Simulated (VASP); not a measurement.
# Si2W (I4/mmm) in VASP: notebook

The runs below take Si2W through single point, with PBE.

All numbers are computed with VASP 6.6.1; they aren't measurements. Logs are shortened: lines on timing, memory, paths and dates and some standing lists are left out, and cuts for length are marked.

**1. The cell of the first run**

It takes space group I4/mmm (No. 139, tetragonal). The conventional cell has a = 3.263 Å, b = 3.263 Å, c = 7.934 Å, α = 90.00°, β = 90.00°, γ = 90.00°. Si (site symmetry 4mm) has 9 Si at 2.62 to 3.26 Å and 5 W at 2.65 to 2.66 Å within 3.5 Å. W (site symmetry 4/mmm) has 10 Si at 2.65 to 2.66 Å and 4 W at 3.26 Å within 3.5 Å.

**2. Single point, PBE (14.08 Å³/atom)**

The input, INCAR:

```
SYSTEM = Si2W
ALGO = Normal ; EDIFF = 1E-7
ENCUT = 520 ; GGA = PE
ISIF = 2 ; ISMEAR = 0
LASPH = .True. ; LCHARG = .False.
LREAL = .False. ; LWAVE = .False.
NBANDS = 18 ; NELM = 60
PREC = Accurate ; SIGMA = 0.1
```

The input, KPOINTS:

```
k-points
0
Gamma
  18 18 18
  0 0 0
```

The input, POSCAR:

```
Si2W
1.0
   -1.6316129621      1.6316129621      3.9671596349
    1.6316129621     -1.6316129621      3.9671596349
    1.6316129621      1.6316129621     -3.9671596349
Si W
2 1
Direct
    0.3350590762      0.3350590762      0.0000000000
    0.6649409238      0.6649409238      0.0000000000
    0.0000000000      0.0000000000      0.0000000000
```

Potentials or basis: VASP PAW PBE potentials, release 64 (Si, W_sv).

Launch:

```bash
> cat potpaw_PBE.64/Si/POTCAR potpaw_PBE.64/W_sv/POTCAR > POTCAR
> mpirun -np 1 vasp_std > vasp.out
```

OUTCAR:

```text
SYSTEM = Si2W
   EDIFF = 1E-7
   ENCUT = 520
   GGA = PE
   ISIF = 2
   ISMEAR = 0
   LASPH = .True.
   LREAL = .False.
   NELM = 60
   PREC = Accurate

 ion  position               nearest neighbor table
   1  0.335  0.335  0.000-   2 2.62   3 2.65   3 2.65   3 2.65   3 2.65   3 2.66   2 2.67   2 2.67
                             2 2.67   2 2.67
   2  0.665  0.665  0.000-   1 2.62   3 2.65   3 2.65   3 2.65   3 2.65   3 2.66   1 2.67   1 2.67
                             1 2.67   1 2.67
   3  0.000  0.000  0.000-   1 2.65   2 2.65   2 2.65   2 2.65   2 2.65   1 2.65   1 2.65   1 2.65
                             1 2.66   2 2.66

  LATTYP: Found a body centered tetragonal cell.
 ALAT       =     3.2632259242
 C/A-ratio  =     2.4314342476

  Lattice vectors:

 A1 = (  -1.6316129621,   1.6316129621,   3.9671596349)
 A2 = (   1.6316129621,  -1.6316129621,   3.9671596349)
 A3 = (   1.6316129621,   1.6316129621,  -3.9671596349)

Analysis of symmetry for initial positions (statically):
=====================================================================
 Subroutine PRICEL returns:
 Original cell was already a primitive cell.

 Routine SETGRP: Setting up the symmetry group for a
 body centered tetragonal supercell.

 Subroutine GETGRP returns: Found 16 space group operations
 (whereof 16 operations were pure point group operations)
 out of a pool of 16 trial point group operations.

The static configuration has the point symmetry D_4h.

Analysis of symmetry for dynamics (positions and initial velocities):
=====================================================================
 Subroutine PRICEL returns:
 Original cell was already a primitive cell.

 Routine SETGRP: Setting up the symmetry group for a
 body centered tetragonal supercell.

 Subroutine GETGRP returns: Found 16 space group operations
 (whereof 16 operations were pure point group operations)
 out of a pool of 16 trial point group operations.

The dynamic configuration has the point symmetry D_4h.

 Subroutine INISYM returns: Found 16 space group operations
 (whereof 16 operations are pure point group operations),
 and found     1 'primitive' translations

----------------------------------------------------------------------------------------

                                     Primitive cell

  volume of cell :      42.2449

  direct lattice vectors                    reciprocal lattice vectors
    -1.631612962  1.631612962  3.967159635     0.000000000  0.306445224  0.126034757
[... 90 lines left out ...]
   EDIFFG = 0.1E-05   stopping-criterion for IOM
   NSW    =      0    number of steps for IOM
   IBRION =     -1    ionic relax: 0-MD 1-quasi-New 2-CG
   NFREE  =      0    steps in history (QN), initial steepest desc. (CG)
   ISIF   =      2    stress and relaxation
   ISYM   =      2    0-nonsym 1-usesym 2-fastsym
   POTIM  = 0.5000    time-step for ionic-motion
   TEBEG  =    0.0;   TEEND  =   0.0 temperature during run
   PSTRESS=    0.0 pullay stress
   NELECT =      22.0000    total number of electrons
   NUPDOWN=      -1.0000    fix difference up-down
   EMIN   =  10.00;   EMAX   =-10.00  energy-range for DOS
   EFERMI =   0.00;   METHOD = LEGACY
   ISMEAR =     0;   SIGMA  =   0.10  broadening in eV -4-tet -1-fermi 0-gaus
   EFERMI_NEDOS =   21; number of points for ismear=-14 and -15
   IALGO  =     38    algorithm
   IMIX   =      4    mixing-type and parameters
     AMIX     =   0.40;   BMIX     =  1.00
     AMIX_MAG =   1.60;   BMIX_MAG =  1.00
  volume/ion in A,a.u.               =      14.08        95.03
  Fermi-wavevector in a.u.,A,eV,Ry     =   1.317117  2.488991 23.603354  1.734798
  Thomas-Fermi vector in A             =   2.447181
   LORBIT       =      0    0 simple, 1 ext, 2 COOP (PROOUT), +10 PAW based schemes
   GGA     = PE    functional components
   LHFCALC =     F    Hartree Fock is set to
   AEXX    =    0.0000 exact exchange contribution
   IVDW    =     0    specifies the selected vdW correction
   LEPSILON=     F    determine dielectric tensor
   LRPA    =     F    only Hartree local field effects (RPA)
 non-spin polarized calculation
 Gauss-broadening in eV      SIGMA  =   0.10
  energy-cutoff  :      520.00
  volume of cell :       42.24
 maximum number of plane-waves:      1159
 NGX is ok and might be reduce to    36

 number of electron      22.0000001 magnetization

 Free energy of the ion-electron system (eV)
  ---------------------------------------------------
  ext. energy  EPLUGINS =         0.00000000
  ---------------------------------------------------
  free energy    TOTEN  =       -24.79298934 eV

  energy without entropy =      -24.79201542  energy(sigma->0) =      -24.79250238

 E-fermi :  11.3298     XC(G=0): -12.3205

 val. band max:       11.3233756519   @ k =  -0.3889   0.5000   0.3333
 cond. band min:      11.3348986116   @ k =  -0.4444  -0.4444   0.2778
 fundamental gap:      0.0115229597
 Fermi energy:        11.3298249266

 k-point     1 :       0.0000    0.0000    0.0000
  band No.  band energies     occupation
      1     -62.6119      2.00000
      2     -26.8339      2.00000
      3     -26.8339      2.00000
      4     -26.8279      2.00000
      5      -2.3708      2.00000
      6       4.7640      2.00000
[... 481 lines left out ...]
      5      -1.4981      2.00000
      6       4.8058      2.00000
[... 10 lines left out ...]
     17      17.3245      0.00000
     18      19.3444      0.00000

 [... further k-points ...]

------------------------ aborting loop because EDIFF is reached ----------------------------------------

  FORCE on cell =-STRESS in cart. coord.  units (eV):
  Direction    XX          YY          ZZ          XY          YZ          ZX
  --------------------------------------------------------------------------------------
  -------------------------------------------------------------------------------------
  Total       -1.5611593     -1.5611593     -1.5739571      0.0000000      0.0000000      0.0000000
  in kB      -59.2084695    -59.2084695    -59.6938410      0.0000000      0.0000000      0.0000000
  external PRESSURE =     -59.3702600 kB  Pullay stress =       0.0000000 kB

 VOLUME and BASIS-vectors are now :
 -----------------------------------------------------------------------------
  energy-cutoff  :      520.00
  volume of cell :       42.24
      direct lattice vectors                 reciprocal lattice vectors
    -1.631612962  1.631612962  3.967159635     0.000000000  0.306445224  0.126034757
     1.631612962 -1.631612962  3.967159635     0.306445224  0.000000000  0.126034757
     1.631612962  1.631612962 -3.967159635     0.306445224  0.306445224  0.000000000

 POSITION                                       TOTAL-FORCE (eV/Angst)
 -----------------------------------------------------------------------------------
      0.00000      0.00000      2.65847        -0.000000     -0.000000     -0.000445
      0.00000      0.00000      5.27585         0.000000      0.000000      0.000445
      0.00000      0.00000      0.00000        -0.000000     -0.000000      0.000000
 -----------------------------------------------------------------------------------
    total drift:                               -0.000000      0.000000     -0.000000

  FREE ENERGIE OF THE ION-ELECTRON SYSTEM (eV)
  ---------------------------------------------------
  free  energy   TOTEN  =       -24.7929893427 eV

  energy  without entropy=      -24.7920154245  energy(sigma->0) =      -24.79250238
```

Wall time 3.3 min (1 thread of Intel Xeon 6975P-C (Granite Rapids), shared host); peak memory 0.46 GiB.

What came out:

```yaml
Free_energy: -24.7930 eV
Pressure: -5.9 GPa
Band_gap_on_the_k_mesh: zero (bands 11 and 12 overlap by 1.18 eV)
```

Levels at points of the mesh, in eV from the Fermi level:
| k point | band 7 | band 8 | band 9 | band 10 | band 11 | band 12 | band 13 | band 14 | band 15 | band 16 |
| --- | --- | --- | --- | --- | --- | --- | --- | --- | --- | --- |
| (0.00, 0.00, 0.00) | -3.76 | -3.11 | -2.71 | -2.71 | 0.57 | 2.49 | 2.92 | 2.92 | 3.11 | 4.40 |
| (0.50, 0.00, 0.00) | -5.55 | -4.71 | -2.68 | -2.60 | -0.38 | 2.52 | 2.72 | 3.82 | 4.09 | 5.03 |
| (0.50, 0.50, 0.00) | -5.79 | -5.49 | -4.83 | -3.06 | -1.76 | 2.67 | 2.77 | 2.92 | 3.78 | 4.29 |
| (0.50, 0.50, 0.50) | -3.60 | -2.44 | -0.84 | -0.84 | -0.46 | -0.46 | 0.73 | 4.37 | 4.40 | 6.16 |

Caveat: the cell stands under tension; spin-orbit coupling is left out, which moves the levels of the heavy elements.

**3. Single point, PBE (14.49 Å³/atom)**

This run uses another cell than the first one, of 14.49 Å³/atom.

The input, INCAR:

```
PREC = Accurate ; ENCUT = 520
EDIFF = 1E-6 ; ISMEAR = 0
SIGMA = 0.1 ; LREAL = F
LASPH = T ; NELM = 80
ALGO = Normal ; ISIF = 2
LWAVE = F ; LCHARG = T
GGA = PE ; LELF = T
LVHAR = T ; NBANDS = 18
```

The input, KPOINTS:

```
Automatic mesh
0
Gamma
  18 18 18
```

The input, POSCAR:

```
Si2W
1.0
   -1.6481739519      1.6481739519      4.0010733979
    1.6481739519     -1.6481739519      4.0010733979
    1.6481739519      1.6481739519     -4.0010733979
Si W
2 1
Direct
    0.3356159764      0.3356159764      0.0000000000
    0.6643840236      0.6643840236      0.0000000000
    0.0000000000      0.0000000000      0.0000000000
```

Potentials or basis: VASP PAW PBE potentials, release 64 (Si, W_sv).

Launch:

```bash
> cat potpaw_PBE.64/Si/POTCAR potpaw_PBE.64/W_sv/POTCAR > POTCAR
> mpirun -np 1 vasp_std > vasp.out
```

Run time: 2.8 min. Hardware: 1 thread of Intel Xeon 6975P-C (Granite Rapids), shared host; peak memory 0.47 GiB.

Results (log left out):

- Free energy: -24.7275 eV
- Pressure: -11.1 GPa
- Largest force: 0.005 eV/Å
- Band gap on the k mesh: zero (bands 11 and 12 overlap by 1.11 eV)

Forces on the atoms (eV/Å):
```
Si   0.000  0.000 -0.005
Si   0.000  0.000  0.005
W    0.000  0.000  0.000
```

Stress tensor (GPa, compression positive):
```
-11.05   0.00   0.00
  0.00 -11.05   0.00
  0.00   0.00 -11.16
```

Levels at points of the mesh, in eV from the Fermi level:
```
           k point  band 8  band 9  band 10  band 11  band 12  band 13  band 14  band 15
(0.00, 0.00, 0.00)   -2.98   -2.62    -2.62     0.53     2.35     2.82     2.82     3.24
(0.50, 0.00, 0.00)   -4.61   -2.61    -2.48    -0.34     2.40     2.70     3.73     3.88
(0.50, 0.50, 0.00)   -5.47   -4.70    -2.93    -1.75     2.61     2.65     2.78     3.72
(0.50, 0.50, 0.50)   -2.34   -0.82    -0.82    -0.44    -0.44     0.69     4.09     4.30
```

Caveat: the cell stands under tension; spin-orbit coupling is left out, which moves the levels of the heavy elements.

(Part 1 of 2 ends here.)

The gap in the log of VASP goes by the Fermi energy; the results here count the filled bands.